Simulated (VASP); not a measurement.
# Yb (Fm-3m) in VASP: relaxation of cell and atoms with LDA

Aim: the relaxation of cell and atoms of Yb with LDA.

Program: VASP 6.6.1. These are calculated values, not measurements. Logs are shortened: lines on timing, memory, paths and dates and some standing lists are left out, and cuts for length are marked.

## Step 1: The cell of the first run

It takes space group Fm-3m (No. 225, cubic). The conventional cell has a = 5.486 Å, b = 5.486 Å, c = 5.486 Å, α = 90.00°, β = 90.00°, γ = 90.00°. Yb (site symmetry m-3m) has 12 Yb at 3.88 Å within 5.1 Å.

## Step 2: Relaxation of cell and atoms, LDA

The input, INCAR:

```
PREC = Accurate ; ENCUT = 600
EDIFF = 1E-7 ; ISMEAR = -1
SIGMA = 0.05 ; LREAL = F
LASPH = T ; NELM = 200
ALGO = Normal ; ISIF = 3
LWAVE = F ; LCHARG = F
GGA = CA ; IBRION = 2
NSW = 80 ; EDIFFG = -0.01
GGA_COMPAT = F ; NELMIN = 4
LMAXMIX = 6
```

The input, KPOINTS:

```
regular mesh
0
Gamma
  7 7 7
```

The input, POSCAR:

```
Yb
1.0
    0.0000000000      2.7431000000      2.7431000000
    2.7431000000      0.0000000000      2.7431000000
    2.7431000000      2.7431000000      0.0000000000
Yb
1
Direct
    0.0000000000      0.0000000000      0.0000000000
```

Potentials or basis: VASP PAW PBE potentials, release 64 (Yb).

Run with:

```console
$ cat potpaw_PBE.64/Yb/POTCAR > POTCAR
$ mpirun -np 1 vasp_std > vasp.out
```

OUTCAR:

```text
PREC = Accurate
   ENCUT = 600
   EDIFF = 1E-7
   ISMEAR = -1
   LREAL = F
   LASPH = T
   NELM = 200
   ISIF = 3
   GGA = CA
   IBRION = 2
   NSW = 80
   EDIFFG = -0.01
   NELMIN = 4

 ion  position               nearest neighbor table
   1  0.000  0.000  0.000-

  LATTYP: Found a face centered cubic cell.
 ALAT       =     5.4862000000

  Lattice vectors:

 A1 = (   0.0000000000,   2.7431000000,   2.7431000000)
 A2 = (   2.7431000000,   0.0000000000,   2.7431000000)
 A3 = (   2.7431000000,   2.7431000000,   0.0000000000)

Analysis of symmetry for initial positions (statically):
=====================================================================
 Subroutine PRICEL returns:
 Original cell was already a primitive cell.

 Routine SETGRP: Setting up the symmetry group for a
 face centered cubic supercell.

 Subroutine GETGRP returns: Found 48 space group operations
 (whereof 48 operations were pure point group operations)
 out of a pool of 48 trial point group operations.

The static configuration has the point symmetry O_h .

Analysis of symmetry for dynamics (positions and initial velocities):
=====================================================================
 Subroutine PRICEL returns:
 Original cell was already a primitive cell.

 Routine SETGRP: Setting up the symmetry group for a
 face centered cubic supercell.

 Subroutine GETGRP returns: Found 48 space group operations
 (whereof 48 operations were pure point group operations)
 out of a pool of 48 trial point group operations.

The dynamic configuration has the point symmetry O_h .

 Subroutine INISYM returns: Found 48 space group operations
 (whereof 48 operations are pure point group operations),
 and found     1 'primitive' translations

----------------------------------------------------------------------------------------

                                     Primitive cell

  volume of cell :      41.2814

  direct lattice vectors                    reciprocal lattice vectors
     0.000000000  2.743100000  2.743100000    -0.182275528  0.182275528  0.182275528
     2.743100000  0.000000000  2.743100000     0.182275528 -0.182275528  0.182275528
     2.743100000  2.743100000  0.000000000     0.182275528  0.182275528 -0.182275528

  length of vectors
     3.879329223  3.879329223  3.879329223     0.315710475  0.315710475  0.315710475

  position of ions in fractional coordinates (direct lattice)
     0.000000000  0.000000000  0.000000000

  ion indices of the primitive-cell ions
   primitive index   ion index
[... 72 lines left out ...]
   IBRION =      2    ionic relax: 0-MD 1-quasi-New 2-CG
   NFREE  =      1    steps in history (QN), initial steepest desc. (CG)
   ISIF   =      3    stress and relaxation
   ISYM   =      2    0-nonsym 1-usesym 2-fastsym
   POTIM  = 0.5000    time-step for ionic-motion
   TEBEG  =    0.0;   TEEND  =   0.0 temperature during run
   PSTRESS=    0.0 pullay stress
   NELECT =      24.0000    total number of electrons
   NUPDOWN=      -1.0000    fix difference up-down
   EMIN   =  10.00;   EMAX   =-10.00  energy-range for DOS
   EFERMI =   0.00;   METHOD = LEGACY
   ISMEAR =    -1;   SIGMA  =   0.05  broadening in eV -4-tet -1-fermi 0-gaus
   EFERMI_NEDOS =   21; number of points for ismear=-14 and -15
   IALGO  =     38    algorithm
   IMIX   =      4    mixing-type and parameters
     AMIX     =   0.40;   BMIX     =  1.00
     AMIX_MAG =   1.60;   BMIX_MAG =  1.00
  volume/ion in A,a.u.               =      41.28       278.58
  Fermi-wavevector in a.u.,A,eV,Ry     =   1.366345  2.582017 25.400687  1.866898
  Thomas-Fermi vector in A             =   2.492493
   LORBIT       =      0    0 simple, 1 ext, 2 COOP (PROOUT), +10 PAW based schemes
   GGA     = CA    functional components
   LHFCALC =     F    Hartree Fock is set to
   AEXX    =    0.0000 exact exchange contribution
   IVDW    =     0    specifies the selected vdW correction
   LEPSILON=     F    determine dielectric tensor
   LRPA    =     F    only Hartree local field effects (RPA)
 conjugate gradient relaxation of ions
 non-spin polarized calculation
  energy-cutoff  :      600.00
  volume of cell :       41.28
 maximum number of plane-waves:      1411
   NGX = 15   NGY = 15   NGZ = 15

--------------------------------------- Ionic step        1  -------------------------------------------

 number of electron      24.0000000 magnetization

 Free energy of the ion-electron system (eV)
  ---------------------------------------------------
  ext. energy  EPLUGINS =         0.00000000
  ---------------------------------------------------
  free energy    TOTEN  =        -3.96634698 eV

  energy without entropy =       -3.95070069  energy(sigma->0) =       -3.95852383

------------------------ aborting loop because EDIFF is reached ----------------------------------------

  FORCE on cell =-STRESS in cart. coord.  units (eV):
  Direction    XX          YY          ZZ          XY          YZ          ZX
  --------------------------------------------------------------------------------------
  -------------------------------------------------------------------------------------
  Total       -1.1503827     -1.1503827     -1.1503827      0.0000000     -0.0000000     -0.0000000
  in kB      -44.6475894    -44.6475894    -44.6475894      0.0000000     -0.0000000     -0.0000000
  external PRESSURE =     -44.6475894 kB  Pullay stress =       0.0000000 kB
[... 22 lines left out ...]
--------------------------------------- Ionic step        2  -------------------------------------------

 number of electron      24.0000004 magnetization

 E-fermi :   1.4130     XC(G=0):  -9.9047

 val. band max:        1.3873442988   @ k =  -0.2857   0.4286   0.1429
 cond. band min:       1.4452725902   @ k =  -0.4286   0.2857   0.0000
 fundamental gap:      0.0579282914
 Fermi energy:         1.4129982147

 k-point     1 :       0.0000    0.0000    0.0000
  band No.  band energies     occupation
      1     -50.0077      2.00000
      2     -22.3578      2.00000
      3     -22.3578      2.00000
      4     -22.3578      2.00000
      5      -3.8169      2.00000
      6       0.8830      1.99995
[... 543 lines left out ...]
--------------------------------------- Ionic step        7  -------------------------------------------

 number of electron      24.0000000 magnetization

 Free energy of the ion-electron system (eV)
  ---------------------------------------------------
  ext. energy  EPLUGINS =         0.00000000
  ---------------------------------------------------
  free energy    TOTEN  =        -4.19270780 eV

  energy without entropy =       -4.17784525  energy(sigma->0) =       -4.18527652

 E-fermi :   1.8858     XC(G=0): -10.7018

 val. band max:        1.8791373571   @ k =  -0.2857   0.4286   0.1429
 cond. band min:       2.0206553268   @ k =  -0.4286   0.2857   0.0000
 fundamental gap:      0.1415179697
 Fermi energy:         1.8858372176

 k-point     1 :       0.0000    0.0000    0.0000
  band No.  band energies     occupation
      1     -49.3671      2.00000
      2     -21.5705      2.00000
      3     -21.5705      2.00000
      4     -21.5705      2.00000
      5      -3.6057      2.00000
      6       1.2982      1.99998
[... 397 lines left out ...]
  FREE ENERGIE OF THE ION-ELECTRON SYSTEM (eV)
  ---------------------------------------------------
  free  energy   TOTEN  =        -4.1927077969 eV

  energy  without entropy=       -4.1778452482  energy(sigma->0) =       -4.18527652

 reached required accuracy - stopping structural energy minimisation
```

CONTCAR:

```text
Yb
   1.00000000000000
     0.0000000000000000    2.4510203014727705    2.4510203014727701
     2.4510203014727701    0.0000000000000000    2.4510203014727701
     2.4510203014727701    2.4510203014727705   -0.0000000000000000
  Yb
     1
Direct
     0.0000000000000000    0.0000000000000000    1.0000000000000000

  0.00000000E+00  0.00000000E+00  0.00000000E+00
```

Wall time 5 min (1 thread of Intel Xeon (Emerald Rapids), shared host); peak memory 0.19 GiB.

What came out:

- Free energy: -4.1927 eV
- Relaxed volume: 29.45 Å³/atom
- Relaxed cell: a = 3.466 Å, b = 3.466 Å, c = 3.466 Å, α = 60.00°, β = 60.00°, γ = 60.00°
- Space group after relaxing (to 0.1 Å): Fm-3m (No. 225)
- Energy gained by relaxing: 226.4 meV/atom
- Ionic steps: 7
- Pressure after relaxing: 0.0 GPa
- Band gap on the k mesh: zero (bands 12 and 13 overlap by 0.06 eV)

The path:
```
step  energy change (eV)  largest force (eV/Å)  pressure (GPa)  volume (Å³)
   1              0.0000                0.0000           -4.46        41.28
   2             -0.1650                0.0000           -3.32        34.78
   3             -0.2225                0.0000           -0.77        30.57
   4             -0.2263                0.0000           -0.29        29.55
   5             -0.2259                0.0000            0.45        28.94
   6             -0.2264                0.0000            0.15        29.31
   7             -0.2264                0.0000            0.00        29.45
```

Final structure:
```
CELL_PARAMETERS angstrom
0.00000 2.45102 2.45102
2.45102 0.00000 2.45102
2.45102 2.45102 0.00000
ATOMIC_POSITIONS crystal
Yb 0.00000 0.00000 0.00000
```

Levels at points of the mesh, in eV from the Fermi level:
| k point | band 10 | band 11 | band 12 | band 13 | band 14 | band 15 |
| --- | --- | --- | --- | --- | --- | --- |
| (0.00, 0.00, 0.00) | -0.29 | -0.29 | -0.29 | 2.99 | 2.99 | 2.99 |

Caveat: the volume moved by over 15 % at a fixed basis, so the end points are rough; the PAW data sets were made with another functional, which shifts forces and pressure a little; spin-orbit coupling is left out, which moves the levels of the heavy elements. Zero-point motion and thermal expansion aren't in these numbers.

The gap in the log of VASP goes by the Fermi energy; the results here count the filled bands.